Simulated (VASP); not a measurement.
# AlAs (F-43m) in VASP: notebook, part 2 of 2

VASP 6.6.1. The steps go on from the part before.

## Step 4: Single point, PBE+D3(BJ)

This run uses another cell than the first one, of 22.22 Å³/atom, 1.043 times its volume.

INCAR reads:

```
PREC = Accurate
ENCUT = 500
EDIFF = 1E-6
ISMEAR = -1
SIGMA = 0.05
LREAL = False
LASPH = True
NELM = 120
ALGO = Normal
ISIF = 2
LWAVE = False
LCHARG = False
GGA = PE
IVDW = 12
NBANDS = 11
GGA_COMPAT = False
```

KPOINTS reads:

```
regular mesh
0
Gamma
  8 8 8
```

POSCAR reads:

```
AlAs
1.0
    0.0000000000      2.8114034545      2.8114034545
    2.8114034545      0.0000000000      2.8114034545
    2.8114034545      2.8114034545      0.0000000000
As Al
1 1
Direct
    0.7500000000      0.7500000000      0.7500000000
    0.0000000000      0.0000000000      0.0000000000
```

On the command line:

```console
> cat potpaw_PBE.64/As/POTCAR potpaw_PBE.64/Al/POTCAR > POTCAR
> mpirun -np 1 vasp_std > vasp.out
```

Wall time 17 s (1 thread of Intel Xeon Platinum 8488C (Sapphire Rapids), shared host); peak memory 0.17 GiB.

Results (log left out):

| Property | Result |
| --- | --- |
| Free energy | -10.0014 eV |
| Pressure | 1.9 GPa |
| Band gap on the k mesh | 1.40 eV, indirect (least direct gap 2.22 eV) |
| Dispersion energy per atom | -0.324 eV |

Levels at points of the mesh, in eV from the valence-band top:
```tsv
k point	band 1	band 2	band 3	band 4	band 5	band 6	band 7	band 8	band 9
(0.00, 0.00, 0.00)	-11.98	0.00	0.00	0.00	2.22	4.32	4.32	4.32	8.98
(0.50, 0.00, 0.00)	-10.51	-5.66	-0.84	-0.84	2.22	4.69	4.69	7.79	11.36
(0.50, 0.50, 0.00)	-9.94	-5.50	-2.22	-2.22	1.40	2.29	10.49	10.49	12.00
```

## Step 5: Single point, PBE+D3(BJ)

This run uses another cell than the first one, of 22.67 Å³/atom, 1.064 times its volume.

INCAR is that of step 4.

KPOINTS is that of step 4.

POSCAR reads:

```
AlAs
1.0
    0.0000000000      2.8304000000      2.8304000000
    2.8304000000      0.0000000000      2.8304000000
    2.8304000000      2.8304000000      0.0000000000
As Al
1 1
Direct
    0.7500000000      0.7500000000      0.7500000000
    0.0000000000      0.0000000000      0.0000000000
```

Potentials or basis: VASP PAW PBE potentials, release 64 (As, Al).

On the command line:

```console
> cat potpaw_PBE.64/As/POTCAR potpaw_PBE.64/Al/POTCAR > POTCAR
> mpirun -np 1 vasp_std > vasp.out
```

OUTCAR:

```text
PREC = Accurate
   ENCUT = 500
   EDIFF = 1E-6
   ISMEAR = -1
   LREAL = False
   LASPH = True
   NELM = 120
   ISIF = 2
   GGA = PE
   IVDW = 12
 IVDW          = 12

 ion  position               nearest neighbor table
   1  0.750  0.750  0.750-   2 2.45   2 2.45   2 2.45   2 2.45
   2  0.000  0.000  0.000-   1 2.45   1 2.45   1 2.45   1 2.45

  LATTYP: Found a face centered cubic cell.
 ALAT       =     5.6608000000

  Lattice vectors:

 A1 = (   0.0000000000,   2.8304000000,   2.8304000000)
 A2 = (   2.8304000000,   0.0000000000,   2.8304000000)
 A3 = (   2.8304000000,   2.8304000000,   0.0000000000)

Analysis of symmetry for initial positions (statically):
=====================================================================
 Subroutine PRICEL returns:
 Original cell was already a primitive cell.

 Routine SETGRP: Setting up the symmetry group for a
 face centered cubic supercell.

 Subroutine GETGRP returns: Found 24 space group operations
 (whereof 24 operations were pure point group operations)
 out of a pool of 48 trial point group operations.

The static configuration has the point symmetry T_d .

Analysis of symmetry for dynamics (positions and initial velocities):
=====================================================================
 Subroutine PRICEL returns:
 Original cell was already a primitive cell.

 Routine SETGRP: Setting up the symmetry group for a
 face centered cubic supercell.

 Subroutine GETGRP returns: Found 24 space group operations
 (whereof 24 operations were pure point group operations)
 out of a pool of 48 trial point group operations.

The dynamic configuration has the point symmetry T_d .

 Subroutine INISYM returns: Found 24 space group operations
 (whereof 24 operations are pure point group operations),
 and found     1 'primitive' translations

----------------------------------------------------------------------------------------

                                     Primitive cell

  volume of cell :      45.3496
[... 116 lines left out ...]
   AEXX    =    0.0000 exact exchange contribution
   IVDW    =    12    specifies the selected vdW correction
   LEPSILON=     F    determine dielectric tensor
   LRPA    =     F    only Hartree local field effects (RPA)
 non-spin polarized calculation
  energy-cutoff  :      500.00
  volume of cell :       45.35
 maximum number of plane-waves:      1174
 NGX is ok and might be reduce to    30
   NGX = 15   NGY = 15   NGZ = 15

 number of electron       8.0000000 magnetization

 Free energy of the ion-electron system (eV)
  ---------------------------------------------------
  ext. energy  EPLUGINS =         0.00000000
  ---------------------------------------------------
  free energy    TOTEN  =        -9.37337491 eV

  energy without entropy =       -9.37337489  energy(sigma->0) =       -9.37337490

 E-fermi :   4.6141     XC(G=0):  -9.0416

 val. band max:        3.8894435136   @ k =   0.0000   0.0000   0.0000
 cond. band min:       5.3241035126   @ k =   0.5000   0.5000   0.0000
 fundamental gap:      1.4346599990
 Fermi energy:         4.6141211634

 k-point     1 :       0.0000    0.0000    0.0000
  band No.  band energies     occupation
      1      -7.9754      2.00000
      2       3.8894      2.00000
      3       3.8894      2.00000
      4       3.8894      2.00000
      5       5.9506      0.00000
      6       8.1766      0.00000
      7       8.1766      0.00000
      8       8.1766      0.00000
      9      12.7603      0.00000
     10      12.9008      0.00000
     11      12.9008      0.00000
[... 309 lines left out ...]
 k-point    24 :      -0.3750    0.2500    0.1250
  band No.  band energies     occupation
      1      -6.2915      2.00000
      2      -1.3725      2.00000
      3       1.1989      2.00000
      4       2.3470      2.00000
      5       7.5594      0.00000
      6       8.1347      0.00000
      7      10.5704      0.00000
      8      11.5338      0.00000
      9      12.2501      0.00000
     10      14.9028      0.00000
     11      16.1901      0.00000

 [... further k-points ...]

------------------------ aborting loop because EDIFF is reached ----------------------------------------

 Edisp (eV)   -0.63435

 E8    (eV) :    -0.2772

  FORCE on cell =-STRESS in cart. coord.  units (eV):
  Direction    XX          YY          ZZ          XY          YZ          ZX
  --------------------------------------------------------------------------------------
  -------------------------------------------------------------------------------------
  Total       0.09579     0.09579     0.09579     0.00000     0.00000    -0.00000
  in kB       3.38411     3.38411     3.38411     0.00000     0.00000    -0.00000
  external pressure =        3.38 kB  Pullay stress =        0.00 kB

 VOLUME and BASIS-vectors are now :
 -----------------------------------------------------------------------------
  energy-cutoff  :      500.00
  volume of cell :       45.35
      direct lattice vectors                 reciprocal lattice vectors
     0.000000000  2.830400000  2.830400000    -0.176653477  0.176653477  0.176653477
     2.830400000  0.000000000  2.830400000     0.176653477 -0.176653477  0.176653477
     2.830400000  2.830400000  0.000000000     0.176653477  0.176653477 -0.176653477

 POSITION                                       TOTAL-FORCE (eV/Angst)
 -----------------------------------------------------------------------------------
      4.24560      4.24560      4.24560        -0.000000     -0.000000     -0.000000
      0.00000      0.00000      0.00000         0.000000      0.000000      0.000000
 -----------------------------------------------------------------------------------
    total drift:                                0.000000      0.000000      0.000000

  FREE ENERGIE OF THE ION-ELECTRON SYSTEM (eV)
  ---------------------------------------------------
  free  energy   TOTEN  =       -10.0077265308 eV

  energy  without entropy=      -10.0077265181  energy(sigma->0) =      -10.00772652
```

stdout:

```text
POSCAR found type information on POSCAR AsAl
 POSCAR found :  2 types and       2 ions
 scaLAPACK will be used
 LDA part: xc-table for (Slater+PW92), standard interpolation
 POSCAR, INCAR and KPOINTS ok, starting setup
 FFT: planning ... GRIDC
 FFT: planning ... GRID_SOFT
 FFT: planning ... GRID
 WAVECAR not read
 entering main loop
```

It took 17 s on 1 thread of Intel Xeon Platinum 8488C (Sapphire Rapids), shared host; peak memory 0.18 GiB.

Results:

* Free energy: -10.0077 eV
* Pressure: 0.3 GPa
* Band gap on the k mesh: 1.43 eV, indirect (least direct gap 2.06 eV)
* Dispersion energy per atom: -0.317 eV

## Step 6: Overview

| level | cell | gap on the mesh (eV) | pressure (GPa) |
| --- | --- | --- | --- |
| BLYP | a = 3.921 Å, angles 60.0°, 2 atoms | 1.59 | 11.2 |
| BLYP | a = 3.949 Å, angles 60.0°, 2 atoms | 1.62 | 9.0 |
| PBE+D3(BJ) | a = 3.976 Å, angles 60.0°, 2 atoms | 1.40 | 1.9 |
| PBE+D3(BJ) | a = 4.003 Å, angles 60.0°, 2 atoms | 1.43 | 0.3 |

Alike in all rows: task single point; potentials or basis VASP PAW PBE potentials, release 64 (As, Al); no spin polarisation; k mesh 8 × 8 × 8; cutoff (eV) 500; smearing fermi-dirac 0.05 eV.

Caveats: the PAW data sets were made with another functional, which shifts forces and pressure a little (some runs).

Absolute energies hang on the potentials; compare differences alone.
